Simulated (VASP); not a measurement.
# SnSe (Pnma) in VASP: single point with PBE

Aim: the single point of SnSe with PBE.

Everything below comes from runs of VASP 6.6.1. Logs are shortened: lines on timing, memory, paths and dates and some standing lists are left out, and cuts for length are marked.

## Step 1: The cell of the first run

It takes space group Pnma (No. 62, orthorhombic). The conventional cell has a = 11.782 Å, b = 4.205 Å, c = 4.570 Å, α = 90.00°, β = 90.00°, γ = 90.00°. Within 3.8 Å of Sn (site symmetry m) lie 6 Se at 2.79 to 3.54 Å and 2 Sn at 3.70 Å. Within 3.7 Å of Se (site symmetry m) lie 6 Sn at 2.79 to 3.54 Å.

## Step 2: Single point, PBE

File INCAR:

```
SYSTEM = SnSe
PREC = Accurate
ENCUT = 520
EDIFF = 1E-6
ISMEAR = 0
SIGMA = 0.02
LREAL = .FALSE.
LASPH = .TRUE.
NELM = 80
ALGO = Normal
ISIF = 2
LWAVE = .FALSE.
LCHARG = .FALSE.
GGA = PE
NBANDS = 50
```

File KPOINTS:

```
regular mesh
0
G
  4 8 8
  0 0 0
```

File POSCAR:

```
SnSe
1.0
   11.7822232889      0.0000000000      0.0000000000
    0.0000000000      4.2048846491      0.0000000000
    0.0000000000      0.0000000000      4.5695494439
Sn Se
4 4
Direct
    0.1210728870      0.2500000000      0.1169895105
    0.3789271130      0.7500000000      0.6169895105
    0.6210728870      0.2500000000      0.3830104895
    0.8789271130      0.7500000000      0.8830104895
    0.3547759106      0.2500000000      0.0239396678
    0.1452240894      0.7500000000      0.5239396678
    0.8547759106      0.2500000000      0.4760603322
    0.6452240894      0.7500000000      0.9760603322
```

Potentials or basis: VASP PAW PBE potentials, release 64 (Sn_d, Se).

Command:

```
$ cat potpaw_PBE.64/Sn_d/POTCAR potpaw_PBE.64/Se/POTCAR > POTCAR
$ mpirun -np 1 vasp_std > vasp.out
```

OUTCAR:

```text
SYSTEM = SnSe
   PREC = Accurate
   ENCUT = 520
   EDIFF = 1E-6
   ISMEAR = 0
   LREAL = .FALSE.
   LASPH = .TRUE.
   NELM = 80
   ISIF = 2
   GGA = PE

 ion  position               nearest neighbor table
   1  0.121  0.250  0.117-   5 2.79   6 2.82   6 2.82   4 3.70   4 3.70
   2  0.379  0.750  0.617-   6 2.79   5 2.82   5 2.82   3 3.70   3 3.70
   3  0.621  0.250  0.383-   7 2.79   8 2.82   8 2.82   2 3.70   2 3.70
   4  0.879  0.750  0.883-   8 2.79   7 2.82   7 2.82   1 3.70   1 3.70
   5  0.355  0.250  0.024-   1 2.79   2 2.82   2 2.82
   6  0.145  0.750  0.524-   2 2.79   1 2.82   1 2.82
   7  0.855  0.250  0.476-   3 2.79   4 2.82   4 2.82
   8  0.645  0.750  0.976-   4 2.79   3 2.82   3 2.82

  LATTYP: Found a simple orthorhombic cell.
 ALAT       =     4.2048846491
 B/A-ratio  =     1.0867240900
 C/A-ratio  =     2.8020324628

  Lattice vectors:

 A1 = (   0.0000000000,   4.2048846491,   0.0000000000)
 A2 = (   0.0000000000,   0.0000000000,   4.5695494439)
 A3 = (  11.7822232889,   0.0000000000,   0.0000000000)

Analysis of symmetry for initial positions (statically):
=====================================================================
 Subroutine PRICEL returns:
 Original cell was already a primitive cell.

 Routine SETGRP: Setting up the symmetry group for a
 simple orthorhombic supercell.

 Subroutine GETGRP returns: Found  8 space group operations
 (whereof  2 operations were pure point group operations)
 out of a pool of  8 trial point group operations.

The static configuration has the point symmetry S_2 .
 The point group associated with its full space group is D_2h.

Analysis of symmetry for dynamics (positions and initial velocities):
=====================================================================
 Subroutine PRICEL returns:
 Original cell was already a primitive cell.

 Routine SETGRP: Setting up the symmetry group for a
 simple orthorhombic supercell.

 Subroutine GETGRP returns: Found  8 space group operations
 (whereof  2 operations were pure point group operations)
 out of a pool of  8 trial point group operations.

The dynamic configuration has the point symmetry S_2 .
 The point group associated with its full space group is D_2h.

 Subroutine INISYM returns: Found  8 space group operations
 (whereof  2 operations are pure point group operations),
 and found     1 'primitive' translations

----------------------------------------------------------------------------------------

                                     Primitive cell

  volume of cell :     226.3887

  direct lattice vectors                    reciprocal lattice vectors
    11.782223289  0.000000000  0.000000000     0.084873625  0.000000000  0.000000000
     0.000000000  4.204884649  0.000000000     0.000000000  0.237818652  0.000000000
     0.000000000  0.000000000  4.569549444     0.000000000  0.000000000  0.218839956

  length of vectors
    11.782223289  4.204884649  4.569549444     0.084873625  0.237818652  0.218839956

  position of ions in fractional coordinates (direct lattice)
     0.121072887  0.250000000  0.116989510
     0.378927113  0.750000000  0.616989510
     0.621072887  0.250000000  0.383010490
     0.878927113  0.750000000  0.883010490
     0.354775911  0.250000000  0.023939668
     0.145224089  0.750000000  0.523939668
     0.854775911  0.250000000  0.476060332
     0.645224089  0.750000000  0.976060332

  ion indices of the primitive-cell ions
   primitive index   ion index
                 1           1
                 2           2
                 3           3
                 4           4
                 5           5
                 6           6
                 7           7
                 8           8

----------------------------------------------------------------------------------------

 KPOINTS: regular mesh

Automatic generation of k-mesh.
 Grid dimensions read from file:
 generate k-points for:    4    8    8

 Generating k-lattice:

  Cartesian coordinates                     Fractional coordinates (reciprocal lattice)
     0.021218406  0.000000000  0.000000000     0.250000000  0.000000000  0.000000000
     0.000000000  0.029727332  0.000000000     0.000000000  0.125000000  0.000000000
     0.000000000  0.000000000  0.027354995     0.000000000  0.000000000  0.125000000

  Length of vectors
     0.021218406  0.029727332  0.027354995

  Shift w.r.t. Gamma in fractional coordinates (k-lattice)
     0.000000000  0.000000000  0.000000000

 Subroutine IBZKPT returns following result:
 ===========================================

 Found     75 irreducible k-points:

 Following reciprocal coordinates:
            Coordinates               Weight
  0.000000  0.000000  0.000000      1.000000
  0.250000  0.000000  0.000000      2.000000
  0.500000  0.000000  0.000000      1.000000
  0.000000  0.125000  0.000000      2.000000
  0.250000  0.125000  0.000000      4.000000
  0.500000  0.125000  0.000000      2.000000
[... 16 lines left out ...]
  0.250000  0.250000  0.125000      8.000000
  0.500000  0.250000  0.125000      4.000000
 [... further k-points ...]
   k-points           NKPTS =     75   k-points in BZ     NKDIM =     75   number of bands    NBANDS=     50
   number of dos      NEDOS =    301   number of ions     NIONS =      8
   total plane-waves  NPLWV = 103680
   dimension x,y,z NGX =    90 NGY =   32 NGZ =   36
   dimension x,y,z NGXF=   180 NGYF=   64 NGZF=   72
   ions per type =               4   4
   NGX,Y,Z   is equivalent  to a cutoff of  12.70, 12.65, 13.10 a.u.
   NGXF,Y,Z  is equivalent  to a cutoff of  25.40, 25.30, 26.19 a.u.
 SYSTEM =  SnSe
   PREC   = accura    normal or accurate (medium, high low for compatibility)
   ISTART =      0    job   : 0-new  1-cont  2-samecut
   ICHARG =      2    charge: 1-file 2-atom 10-const
   ISPIN  =      1    spin polarized calculation?
   LNONCOLLINEAR =      F non collinear calculations
   LSORBIT =      F    spin-orbit coupling
   LASPH  =      T    aspherical Exc in radial PAW
   ENCUT  =  520.0 eV  38.22 Ry    6.18 a.u.  21.91  7.82  8.50*2*pi/ulx,y,z
   NELM   =     80;   NELMIN=  2; NELMDL= -5     # of ELM steps
   EDIFF  = 0.1E-05   stopping-criterion for ELM
   LREAL  =      F    real-space projection
   EDIFFG = 0.1E-04   stopping-criterion for IOM
   NSW    =      0    number of steps for IOM
   IBRION =     -1    ionic relax: 0-MD 1-quasi-New 2-CG
   NFREE  =      0    steps in history (QN), initial steepest desc. (CG)
   ISIF   =      2    stress and relaxation
   ISYM   =      2    0-nonsym 1-usesym 2-fastsym
   POTIM  = 0.5000    time-step for ionic-motion
   TEBEG  =    0.0;   TEEND  =   0.0 temperature during run
   PSTRESS=    0.0 pullay stress
   NELECT =      80.0000    total number of electrons
   NUPDOWN=      -1.0000    fix difference up-down
   EMIN   =  10.00;   EMAX   =-10.00  energy-range for DOS
   EFERMI =   0.00;   METHOD = LEGACY
   ISMEAR =     0;   SIGMA  =   0.02  broadening in eV -4-tet -1-fermi 0-gaus
   EFERMI_NEDOS =   21; number of points for ismear=-14 and -15
   IALGO  =     38    algorithm
   IMIX   =      4    mixing-type and parameters
     AMIX     =   0.40;   BMIX     =  1.00
     AMIX_MAG =   1.60;   BMIX_MAG =  1.00
  volume/ion in A,a.u.               =      28.30       190.97
  Fermi-wavevector in a.u.,A,eV,Ry     =   1.157408  2.187185 18.226282  1.339594
  Thomas-Fermi vector in A             =   2.294020
   LORBIT       =      0    0 simple, 1 ext, 2 COOP (PROOUT), +10 PAW based schemes
   GGA     = PE    functional components
   LHFCALC =     F    Hartree Fock is set to
   AEXX    =    0.0000 exact exchange contribution
   IVDW    =     0    specifies the selected vdW correction
   LEPSILON=     F    determine dielectric tensor
   LRPA    =     F    only Hartree local field effects (RPA)
 non-spin polarized calculation
 Gauss-broadening in eV      SIGMA  =   0.02
  energy-cutoff  :      520.00
  volume of cell :      226.39
 maximum number of plane-waves:      6125
 NGX is ok and might be reduce to    90

 number of electron      79.9999980 magnetization

 Free energy of the ion-electron system (eV)
  ---------------------------------------------------
  ext. energy  EPLUGINS =         0.00000000
  ---------------------------------------------------
  free energy    TOTEN  =       -32.88735981 eV

  energy without entropy =      -32.88735981  energy(sigma->0) =      -32.88735981

 E-fermi :   4.8715     XC(G=0):  -9.4197

 val. band max:        4.7760201451   @ k =   0.0000   0.0000   0.3750
 cond. band min:       5.4741574934   @ k =   0.0000   0.3750   0.0000
 fundamental gap:      0.6981373482
 Fermi energy:         4.8715039606

 k-point     1 :       0.0000    0.0000    0.0000
  band No.  band energies     occupation
      1     -16.4844      2.00000
      2     -16.4769      2.00000
      3     -16.4729      2.00000
      4     -16.4708      2.00000
      5     -16.4704      2.00000
      6     -16.4677      2.00000
[... 42 lines left out ...]
     49       9.4267      0.00000
     50       9.5192      0.00000

 k-point     2 :       0.2500    0.0000    0.0000
  band No.  band energies     occupation
      1     -16.4834      2.00000
      2     -16.4782      2.00000
      3     -16.4725      2.00000
      4     -16.4707      2.00000
      5     -16.4706      2.00000
      6     -16.4688      2.00000
[... 42 lines left out ...]
     49       9.5820      0.00000
     50       9.7243      0.00000

 k-point     3 :       0.5000    0.0000    0.0000
  band No.  band energies     occupation
      1     -16.4810      2.00000
      2     -16.4810      2.00000
      3     -16.4716      2.00000
      4     -16.4716      2.00000
      5     -16.4699      2.00000
      6     -16.4699      2.00000
[... 1102 lines left out ...]
     49       8.7837      0.00000
     50       9.2891      0.00000

 k-point    24 :       0.5000    0.2500    0.1250
  band No.  band energies     occupation
      1     -16.4776      2.00000
      2     -16.4776      2.00000
      3     -16.4741      2.00000
      4     -16.4741      2.00000
      5     -16.4676      2.00000
      6     -16.4676      2.00000
[... 42 lines left out ...]
     49       8.9278      0.00000
     50       8.9280      0.00000

 [... further k-points ...]

------------------------ aborting loop because EDIFF is reached ----------------------------------------

  FORCE on cell =-STRESS in cart. coord.  units (eV):
  Direction    XX          YY          ZZ          XY          YZ          ZX
  --------------------------------------------------------------------------------------
  -------------------------------------------------------------------------------------
  Total        0.0202945      0.0295130      0.0498890      0.0000000     -0.0000000      0.0000000
  in kB        0.1436263      0.2088667      0.3530700      0.0000000     -0.0000000      0.0000000
  external PRESSURE =       0.2351877 kB  Pullay stress =       0.0000000 kB

 VOLUME and BASIS-vectors are now :
 -----------------------------------------------------------------------------
  energy-cutoff  :      520.00
  volume of cell :      226.39
      direct lattice vectors                 reciprocal lattice vectors
    11.782223289  0.000000000  0.000000000     0.084873625  0.000000000  0.000000000
     0.000000000  4.204884649  0.000000000     0.000000000  0.237818652  0.000000000
     0.000000000  0.000000000  4.569549444     0.000000000  0.000000000  0.218839956

 POSITION                                       TOTAL-FORCE (eV/Angst)
 -----------------------------------------------------------------------------------
      1.42651      1.05122      0.53459        -0.012127     -0.000000     -0.011633
      4.46460      3.15366      2.81936         0.012127      0.000000     -0.011633
      7.31762      1.05122      1.75019        -0.012127     -0.000000      0.011633
     10.35572      3.15366      4.03496         0.012127     -0.000000      0.011633
      4.18005      1.05122      0.10939         0.004852     -0.000000      0.010526
      1.71106      3.15366      2.39417        -0.004852     -0.000000      0.010526
     10.07116      1.05122      2.17538         0.004852      0.000000     -0.010526
      7.60217      3.15366      4.46016        -0.004852     -0.000000     -0.010526
 -----------------------------------------------------------------------------------
    total drift:                               -0.000000      0.000000      0.000000

  FREE ENERGIE OF THE ION-ELECTRON SYSTEM (eV)
  ---------------------------------------------------
  free  energy   TOTEN  =       -32.8873598066 eV

  energy  without entropy=      -32.8873598066  energy(sigma->0) =      -32.88735981
```

Wall time 13 min (1 thread of Oxide Virtual Turin-like, shared host); peak memory 0.7 GiB.

Results:

```
Free energy            : -32.8874 eV
Pressure               : 0.0 GPa
Largest force          : 0.017 eV/Å
Band gap on the k mesh : 0.70 eV (least direct gap 0.95 eV)
```

Forces on the atoms (eV/Å):
```
Sn  -0.012  0.000 -0.012
Sn   0.012  0.000 -0.012
Sn  -0.012  0.000  0.012
Sn   0.012  0.000  0.012
Se   0.005  0.000  0.011
Se  -0.005  0.000  0.011
Se   0.005  0.000 -0.011
Se  -0.005  0.000 -0.011
```

Caveat: semilocal functionals underestimate gaps, and a narrow one can read as zero; spin-orbit coupling is left out, which moves the levels of the heavy elements. A k mesh can miss the band edges.
